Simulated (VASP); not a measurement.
# NiO2 (P-3m1) in VASP: notebook, part 2 of 3

VASP 6.6.1. Earlier steps stand in the parts before.

## 3. Single point, PBEsol

This run uses another cell than the first one, of the same volume but with other edges.

INCAR

```
SYSTEM = NiO2
ALGO = Normal
EDIFF = 1E-6
ENCUT = 700
GGA = PS
GGA_COMPAT = .FALSE.
ISIF = 2
ISMEAR = 0
LASPH = .TRUE.
LCHARG = .TRUE.
LELF = .TRUE.
LREAL = .FALSE.
LVHAR = .TRUE.
LWAVE = .FALSE.
NBANDS = 22
NELM = 120
PREC = Accurate
SIGMA = 0.05
```

KPOINTS

```
k-points
0
G
  12 12 6
  0 0 0
```

POSCAR

```
NiO2
1.0
    2.8028105550      0.0000000000      0.0000000000
   -1.4014052775      2.4273051426      0.0000000000
    0.0000000000      0.0000000000      4.9060395955
Ni O
1 2
Direct
    0.0000000000      0.0000000000      0.5000000000
    0.6666666667      0.3333333333      0.6625222406
    0.3333333333      0.6666666667      0.3374777594
```

Potentials or basis: VASP PAW PBE potentials, release 64 (Ni_sv_GW, O).

Started as:

```bash
> cat potpaw_PBE.64/Ni_sv_GW/POTCAR potpaw_PBE.64/O/POTCAR > POTCAR
> mpirun -np 1 vasp_std > vasp.out
```

OUTCAR:

```text
SYSTEM = NiO2
   EDIFF = 1E-6
   ENCUT = 700
   GGA = PS
   ISIF = 2
   ISMEAR = 0
   LASPH = .TRUE.
   LREAL = .FALSE.
   NELM = 120
   PREC = Accurate

 ion  position               nearest neighbor table
   1  0.000  0.000  0.500-   2 1.80   3 1.80   3 1.80   2 1.80   2 1.80   3 1.80
   2  0.667  0.333  0.663-   1 1.80   1 1.80   1 1.80
   3  0.333  0.667  0.337-   1 1.80   1 1.80   1 1.80

  LATTYP: Found a hexagonal cell.
 ALAT       =     2.8028105550
 C/A-ratio  =     1.7504000000

  Lattice vectors:

 A1 = (   2.8028105550,   0.0000000000,   0.0000000000)
 A2 = (  -1.4014052775,   2.4273051426,   0.0000000000)
 A3 = (   0.0000000000,   0.0000000000,   4.9060395955)

Analysis of symmetry for initial positions (statically):
=====================================================================
 Subroutine PRICEL returns:
 Original cell was already a primitive cell.

 Routine SETGRP: Setting up the symmetry group for a
 hexagonal supercell.

 Subroutine GETGRP returns: Found 12 space group operations
 (whereof 12 operations were pure point group operations)
 out of a pool of 24 trial point group operations.

The static configuration has the point symmetry D_3d.

Analysis of symmetry for dynamics (positions and initial velocities):
=====================================================================
 Subroutine PRICEL returns:
 Original cell was already a primitive cell.

 Routine SETGRP: Setting up the symmetry group for a
 hexagonal supercell.

 Subroutine GETGRP returns: Found 12 space group operations
 (whereof 12 operations were pure point group operations)
 out of a pool of 24 trial point group operations.

The dynamic configuration has the point symmetry D_3d.

 Subroutine INISYM returns: Found 12 space group operations
 (whereof 12 operations are pure point group operations),
 and found     1 'primitive' translations

----------------------------------------------------------------------------------------

                                     Primitive cell

  volume of cell :      33.3771

  direct lattice vectors                    reciprocal lattice vectors
     2.802810555  0.000000000  0.000000000     0.356784727  0.205989758  0.000000000
    -1.401405278  2.427305143  0.000000000     0.000000000  0.411979517  0.000000000
     0.000000000  0.000000000  4.906039596     0.000000000  0.000000000  0.203830397

  length of vectors
     2.802810555  2.802810555  4.906039596     0.411979517  0.411979517  0.203830397

  position of ions in fractional coordinates (direct lattice)
     0.000000000  0.000000000  0.500000000
     0.666666667  0.333333333  0.662522241
     0.333333333  0.666666667  0.337477759

  ion indices of the primitive-cell ions
   primitive index   ion index
                 1           1
                 2           2
                 3           3

----------------------------------------------------------------------------------------

 KPOINTS: k-points

Automatic generation of k-mesh.
 Grid dimensions read from file:
 generate k-points for:   12   12    6

 Generating k-lattice:

  Cartesian coordinates                     Fractional coordinates (reciprocal lattice)
     0.029732061  0.017165813  0.000000000     0.083333333  0.000000000  0.000000000
     0.000000000  0.034331626  0.000000000     0.000000000  0.083333333  0.000000000
     0.000000000  0.000000000  0.033971733     0.000000000  0.000000000  0.166666667

  Length of vectors
     0.034331626  0.034331626  0.033971733

  Shift w.r.t. Gamma in fractional coordinates (k-lattice)
     0.000000000  0.000000000  0.000000000

 Subroutine IBZKPT returns following result:
 ===========================================

 Found    100 irreducible k-points:

 Following reciprocal coordinates:
            Coordinates               Weight
  0.000000  0.000000  0.000000      1.000000
  0.083333  0.000000  0.000000      6.000000
  0.166667  0.000000  0.000000      6.000000
  0.250000  0.000000  0.000000      6.000000
  0.333333  0.000000  0.000000      6.000000
  0.416667  0.000000  0.000000      6.000000
[... 16 lines left out ...]
  0.166667  0.000000  0.166667      6.000000
  0.000000  0.166667  0.166667      6.000000
 [... further k-points ...]
   k-points           NKPTS =    100   k-points in BZ     NKDIM =    100   number of bands    NBANDS=     22
   number of dos      NEDOS =    301   number of ions     NIONS =      3
   total plane-waves  NPLWV =  24192
   dimension x,y,z NGX =    24 NGY =   24 NGZ =   42
   dimension x,y,z NGXF=    48 NGYF=   48 NGZF=   84
   ions per type =               1   2
   NGX,Y,Z   is equivalent  to a cutoff of  14.24, 14.24, 14.23 a.u.
   NGXF,Y,Z  is equivalent  to a cutoff of  28.47, 28.47, 28.46 a.u.
 SYSTEM =  NiO2
   PREC   = accura    normal or accurate (medium, high low for compatibility)
   ISTART =      0    job   : 0-new  1-cont  2-samecut
   ICHARG =      2    charge: 1-file 2-atom 10-const
   ISPIN  =      1    spin polarized calculation?
   LNONCOLLINEAR =      F non collinear calculations
   LSORBIT =      F    spin-orbit coupling
   LASPH  =      T    aspherical Exc in radial PAW
   ENCUT  =  700.0 eV  51.45 Ry    7.17 a.u.   6.05  6.05 10.58*2*pi/ulx,y,z
   NELM   =    120;   NELMIN=  2; NELMDL= -5     # of ELM steps
   EDIFF  = 0.1E-05   stopping-criterion for ELM
   LREAL  =      F    real-space projection
   EDIFFG = 0.1E-04   stopping-criterion for IOM
   NSW    =      0    number of steps for IOM
   IBRION =     -1    ionic relax: 0-MD 1-quasi-New 2-CG
   NFREE  =      0    steps in history (QN), initial steepest desc. (CG)
   ISIF   =      2    stress and relaxation
   ISYM   =      2    0-nonsym 1-usesym 2-fastsym
   POTIM  = 0.5000    time-step for ionic-motion
   TEBEG  =    0.0;   TEEND  =   0.0 temperature during run
   PSTRESS=    0.0 pullay stress
   NELECT =      30.0000    total number of electrons
   NUPDOWN=      -1.0000    fix difference up-down
   EMIN   =  10.00;   EMAX   =-10.00  energy-range for DOS
   EFERMI =   0.00;   METHOD = LEGACY
   ISMEAR =     0;   SIGMA  =   0.05  broadening in eV -4-tet -1-fermi 0-gaus
   EFERMI_NEDOS =   21; number of points for ismear=-14 and -15
   IALGO  =     38    algorithm
   IMIX   =      4    mixing-type and parameters
     AMIX     =   0.40;   BMIX     =  1.00
     AMIX_MAG =   1.60;   BMIX_MAG =  1.00
  volume/ion in A,a.u.               =      11.13        75.08
  Fermi-wavevector in a.u.,A,eV,Ry     =   1.579909  2.985596 33.961690  2.496114
  Thomas-Fermi vector in A             =   2.680217
   LORBIT       =      0    0 simple, 1 ext, 2 COOP (PROOUT), +10 PAW based schemes
   GGA     = PS    functional components
   LHFCALC =     F    Hartree Fock is set to
   AEXX    =    0.0000 exact exchange contribution
   IVDW    =     0    specifies the selected vdW correction
   LEPSILON=     F    determine dielectric tensor
   LRPA    =     F    only Hartree local field effects (RPA)
 non-spin polarized calculation
 Gauss-broadening in eV      SIGMA  =   0.05
  energy-cutoff  :      700.00
  volume of cell :       33.38
 maximum number of plane-waves:      1422
   NGX = 13   NGY = 13   NGZ = 21

 number of electron      29.9999995 magnetization

 Free energy of the ion-electron system (eV)
  ---------------------------------------------------
  ext. energy  EPLUGINS =         0.00000000
  ---------------------------------------------------
  free energy    TOTEN  =       -19.44685649 eV

  energy without entropy =      -19.44685649  energy(sigma->0) =      -19.44685649

 E-fermi :   2.2708     XC(G=0): -10.4664

 val. band max:        1.8786584133   @ k =   0.0833   0.0000   0.5000
 cond. band min:       2.8493408187   @ k =   0.3333   0.0000   0.3333
 fundamental gap:      0.9706824054
 Fermi energy:         2.2708346239

 k-point     1 :       0.0000    0.0000    0.0000
  band No.  band energies     occupation
      1    -102.4413      2.00000
      2     -63.1262      2.00000
      3     -63.1262      2.00000
      4     -62.5621      2.00000
      5     -18.9794      2.00000
      6     -15.3670      2.00000
[... 14 lines left out ...]
     21      21.0447      0.00000
     22      21.0451      0.00000
[... 552 lines left out ...]
  band No.  band energies     occupation
      1    -102.4403      2.00000
      2     -63.1407      2.00000
      3     -63.1297      2.00000
      4     -62.5603      2.00000
      5     -18.5719      2.00000
      6     -15.5292      2.00000
[... 14 lines left out ...]
     21      19.1466      0.00000
     22      21.4107      0.00000

 [... further k-points ...]

------------------------ aborting loop because EDIFF is reached ----------------------------------------

  FORCE on cell =-STRESS in cart. coord.  units (eV):
  Direction    XX          YY          ZZ          XY          YZ          ZX
  --------------------------------------------------------------------------------------
  -------------------------------------------------------------------------------------
  Total        3.4515927      3.4515927      4.0311366      0.0000000      0.0000000     -0.0000000
  in kB      165.6841460    165.6841460    193.5035463      0.0000000      0.0000000     -0.0000000
  external PRESSURE =     174.9572794 kB  Pullay stress =       0.0000000 kB

 VOLUME and BASIS-vectors are now :
 -----------------------------------------------------------------------------
  energy-cutoff  :      700.00
  volume of cell :       33.38
      direct lattice vectors                 reciprocal lattice vectors
     2.802810555  0.000000000  0.000000000     0.356784727  0.205989758  0.000000000
    -1.401405278  2.427305143  0.000000000     0.000000000  0.411979517  0.000000000
     0.000000000  0.000000000  4.906039596     0.000000000  0.000000000  0.203830397

 POSITION                                       TOTAL-FORCE (eV/Angst)
 -----------------------------------------------------------------------------------
      0.00000      0.00000      2.45302         0.000000      0.000000      0.000000
      1.40141      0.80910      3.25036        -0.000000     -0.000000      2.695888
     -0.00000      1.61820      1.65568        -0.000000      0.000000     -2.695888
 -----------------------------------------------------------------------------------
    total drift:                                0.000000     -0.000000      0.000000

  FREE ENERGIE OF THE ION-ELECTRON SYSTEM (eV)
  ---------------------------------------------------
  free  energy   TOTEN  =       -19.4468564872 eV

  energy  without entropy=      -19.4468564872  energy(sigma->0) =      -19.44685649
```

stdout:

```text
POSCAR found type information on POSCAR NiO
 POSCAR found :  2 types and       3 ions
 scaLAPACK will be used
 -----------------------------------------------------------------------------
|                                                                             |
|                                                                             |
|     You enforced a specific xc type in the INCAR file but a different       |
|     I HOPE YOU KNOW WHAT YOU ARE DOING!                                     |
|                                                                             |
 -----------------------------------------------------------------------------

 LDA part: xc-table for (Slater+PW92), standard interpolation
 POSCAR, INCAR and KPOINTS ok, starting setup
 FFT: planning ... GRIDC
 FFT: planning ... GRID_SOFT
 FFT: planning ... GRID
 WAVECAR not read
 entering main loop
```

Wall time 2.4 min (1 thread of Intel Xeon Platinum 8375C at 2.90GHz (Ice Lake), shared host); peak memory 0.26 GiB.

What came out:

| Property | Result |
| --- | --- |
| Free energy | -19.4469 eV |
| Pressure | 17.5 GPa |
| Largest force | 2.696 eV/Å |
| Band gap on the k mesh | 0.97 eV (least direct gap 1.47 eV) |

Forces on the atoms (eV/Å):
```
Ni   0.000  0.000  0.000
O    0.000  0.000  2.696
O    0.000  0.000 -2.696
```

Stress tensor (GPa, compression positive):
```
16.57  0.00  0.00
 0.00 16.57  0.00
 0.00  0.00 19.35
```

Caveat: the cell differs from its parent crystal (atoms shifted along a free coordinate, c/a of the conventional cell at fixed volume 1.7504); the cell stands under pressure; the PAW data sets were made with another functional, which shifts forces and pressure a little; the run has no spin polarisation.

## 4. Single point, PBEsol (11.13 Å³/atom, c/a of the conventional cell at fixed volume 1.7147)

INCAR

```
SYSTEM = NiO2
PREC = Accurate ; ENCUT = 700
EDIFF = 1E-6 ; ISMEAR = 0
SIGMA = 0.05 ; LREAL = .False.
LASPH = .True. ; NELM = 120
ALGO = Normal ; ISIF = 2
LWAVE = .False. ; LCHARG = .False.
GGA = PS ; NBANDS = 22
GGA_COMPAT = .False.
```

KPOINTS

```
regular mesh
0
Gamma
  12 12 6
  0 0 0
```

POSCAR

```
NiO2
1.0
    2.8221285779      0.0000000000      0.0000000000
   -1.4110642890      2.4440350412      0.0000000000
    0.0000000000      0.0000000000      4.8391038725
Ni O
1 2
Direct
    0.0000000000      0.0000000000      0.5000000000
    0.6666666667      0.3333333333      0.6876599244
    0.3333333333      0.6666666667      0.3123400756
```

Started as:

```bash
> cat potpaw_PBE.64/Ni_sv_GW/POTCAR potpaw_PBE.64/O/POTCAR > POTCAR
> mpirun -np 1 vasp_std > vasp.out
```

Wall time 51 s (1 thread of Intel Xeon 6975P-C (Granite Rapids), shared host); peak memory 0.26 GiB.

It converged, with:

| Item | Value |
| --- | --- |
| Free energy | -19.7742 eV |
| Pressure | -2.2 GPa |
| Largest force | 0.175 eV/Å |
| Band gap on the k mesh | 0.98 eV (least direct gap 1.25 eV) |

Forces in eV/Å, atoms in the order of the input:
```
Ni   0.000  0.000  0.000
O    0.000  0.000  0.175
O    0.000  0.000 -0.175
```

Stress tensor (GPa, compression positive):
```
-3.80  0.00  0.00
 0.00 -3.80  0.00
 0.00  0.00  0.95
```

Levels at points of the mesh, in eV from the valence-band top:
```
           k point  band 13  band 14  band 15  band 16  band 17  band 18
(0.00, 0.00, 0.00)    -1.21    -0.99    -0.26     2.26     2.26     7.35
(0.50, 0.00, 0.00)    -1.80    -1.66    -1.04     1.52     2.18    12.30
(0.00, 0.00, 0.50)    -1.23    -1.23    -0.05     2.27     2.27     9.30
(0.50, 0.00, 0.50)    -1.67    -1.62    -1.09     1.51     2.14    11.58
```

Caveat: the cell differs from its parent crystal (c/a of the conventional cell at fixed volume 1.7147); the PAW data sets were made with another functional, which shifts forces and pressure a little; the run has no spin polarisation. A k mesh can miss the band edges.

(Continued in part 3 of 3.)
